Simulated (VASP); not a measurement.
WS2:

```
W S
1.0
     0.00000    3.00794    3.00794
     3.00794    0.00000    3.00794
     3.00794    3.00794    0.00000
W S
1 2
Direct
  0.00000 0.00000 0.00000
  0.25000 0.25000 0.25000
  0.75000 0.75000 0.75000
```

Base run:

| Quantity | Value |
| --- | --- |
| Program | VASP 6.6.1 |
| Functional | LDA |
| Potentials or basis | VASP PAW LDA potentials, release 64 (W_sv, S) |
| Cutoff | 500 eV |
| k mesh | 6 × 6 × 6 |
| Occupations | gaussian, width 0.05 eV |
| Spin | collinear spin |
| Starting moments | [1.8, -0.08, -0.08] μB |
| Fixed moment | 2.2 μB |
| Hubbard terms | W d U = 7.0 eV, J = 0.5 eV |

Its results: pressure -2.8 GPa; net moment 2.20 μB per cell; site moments W +1.82; S -0.02 μB.

Q: The run is repeated on the same cell with these changes: fixed moment from 2.2 μB to none; moments at the start from [1.8, -0.08, -0.08] to [2.0, 0.0, 0.0]. What comes out?

A: Pressure -3.4 GPa; net moment 1.96 μB per cell; site moments W +1.72; S -0.05 μB.

Caveats: the total moment is fixed, so each spin has its own Fermi level and the state may be an excited one (at least some runs); the cell stands under tension (at least some runs).

Of two timed runs behind this (LDA+U single point; inputs of 3 atoms), the shorter took 31 s of wall time and the longer 35 s, on one MPI rank of Intel Xeon 8481C. Launch command: `mpirun -np 1 vasp_std > vasp.out`. The hosts were shared with other jobs, which can slow a run.
